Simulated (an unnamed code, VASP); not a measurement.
**Mo in VASP and in the unnamed code**

The input INCAR:

```
SYSTEM = Mo
PREC = Accurate
ENCUT = 520
EDIFF = 1E-7
ISMEAR = 0
SIGMA = 0.15
LREAL = .FALSE.
LASPH = .TRUE.
NELM = 60
ALGO = Fast
ISIF = 2
LWAVE = .FALSE.
LCHARG = .TRUE.
GGA = PS
LELF = .TRUE.
LVHAR = .TRUE.
NBANDS = 13
```

File KPOINTS:

```
Automatic mesh
0
G
  22 22 22
  0 0 0
```

POSCAR

```
Mo
1.0
   -1.5710000000      1.5474350000      1.5710000000
    1.5710000000     -1.5474350000      1.5710000000
    1.5710000000      1.5474350000     -1.5710000000
Mo
1
Direct
    0.0000000000      0.0000000000      0.0000000000
```

Input for the unnamed code:

```yaml
crystal:
  lattice:
    - [-1.571, 1.547435, 1.571]
    - [1.571, -1.547435, 1.571]
    - [1.571, 1.547435, -1.571]
  atoms:
    - { symbol: Mo, position: [0.0, 0.0, 0.0] }
basis:
  ecutwfc: 420
kpoints:
  mp_grid: { grid: [22, 22, 22] }
hamiltonian:
  xc: pbesol
scf:
  occupations: { method: gaussian, width: 0.15 }
output:
  forces: true
  stress: true
  eigenvalues: true
  write_density: true
  write_potential: true
  elf: true
  volumetric_format: npy
```

Change from the starting cell: strain -0.0150 x Voigt [0, 1, 0, 0, 0, 0], atoms carried along.

Alike in both runs: task single point; functional PBEsol; k mesh 22 × 22 × 22; occupations gaussian, width 0.15 eV; no spin polarisation.

|  | VASP | unnamed code |
| --- | --- | --- |
| version | VASP 6.6.1 | unnamed code |
| potentials or method | VASP PAW PBE potentials, release 64 (Mo_sv) | scalar-relativistic, plane waves, PAW |
| plane-wave cutoff (eV) | 520 | 420 |
| valence electrons in the cell | 14 | 14 |

```tsv
	VASP	unnamed code	unnamed code less VASP
gap on the k mesh at the Fermi level (eV)	none	none	-
pressure (GPa)	1.5	0.9	-0.57
traceless stress, the component that is largest in VASP (GPa)	3.25	3.25	0.000
```

VASP's potentials were made for PBE, not for PBEsol. A gap of «none» marks a metal or a gap that the smearing closes.

Cost of the runs:

- unnamed code: 7.8 s of wall time on 1 thread of an Arm Neoverse V2, started by `dft run input.yaml --threads 1 --pin off --max-ram 2560MiB --backend cpu --events-out ev --progress --plain --runs-dir out`.

Each run was timed once on a host shared with other jobs, which can slow it. A time includes anything else that the run computed. The unnamed code was a development build.
